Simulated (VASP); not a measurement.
Set up this calculation in VASP 6.6.1, as the native input.

```yaml
Task: single point
Functional: PBE
Potentials_or_basis: VASP PAW PBE potentials, release 64 (Si, Ru_pv, Pd)
Cutoff: 500 eV
k_mesh: 4 × 4 × 3
Occupations: gaussian, width 0.2 eV
Spin: no spin polarisation
Dipole_correction: no
Further_INCAR_settings: ALGO = Normal; EDIFF = 1e-06; NBANDS = 51
```

The structure of SiPdRu5 lies in POSCAR:

```
SiPdRu5
1.0
    3.9333548721      0.0000000000      0.0000000000
    0.0000000000      3.9333548721      0.0000000000
    0.0000000000      0.0000000000      6.5230399181
Si Ru Pd
1 5 1
Direct
    0.0000000000      0.0000000000      0.5000000000
    0.5000000000      0.5000000000      0.0000000000
    0.5000000000      0.0000000000      0.2842204790
    0.0000000000      0.5000000000      0.2842204790
    0.5000000000      0.0000000000      0.7157795210
    0.0000000000      0.5000000000      0.7157795210
    0.0000000000      0.0000000000      0.0000000000
```

The cell was generated, and may not be a known phase.

One way to write it, as run:

INCAR

```
PREC     = Accurate       # precision mode
ENCUT    = 500            # plane-wave cutoff, eV
EDIFF    = 1E-6           # SCF threshold, eV
ISMEAR   = 0              # smearing method
SIGMA    = 0.2            # smearing width, eV
LREAL    = False          # projectors in reciprocal space
LASPH    = True           # aspherical terms in the spheres
NELM     = 120            # most SCF steps
ALGO     = Normal         # electronic algorithm
ISIF     = 2              # what is computed and relaxed
LWAVE    = False          # write WAVECAR
LCHARG   = True           # write CHGCAR
GGA      = PE             # functional
LELF     = True           # ELF
LVHAR    = True         
NBANDS   = 51             # bands
GGA_COMPAT= False
```

KPOINTS

```
Automatic mesh
0
Gamma
  4 4 3
```

Potentials or basis: VASP PAW PBE potentials, release 64 (Si, Ru_pv, Pd).

The run is started by

```sh
$ cat potpaw_PBE.64/Si/POTCAR potpaw_PBE.64/Ru_pv/POTCAR potpaw_PBE.64/Pd/POTCAR > POTCAR
$ mpirun -np 1 vasp_std > vasp.out
```

Results of the run:

```json
{"Pressure": "0.0 GPa", "Largest force": "0.011 eV/Å", "Band gap on the k mesh": "zero (bands 42 and 43 overlap by 1.29 eV)"}
```

Caveat: the k points lie up to 0.40 Å⁻¹ apart, too coarse for converged energies and pressures of a metal.

Run time: 75 s on 1 thread of Intel Xeon 8481C, on a shared host, peak memory 0.22 GiB.
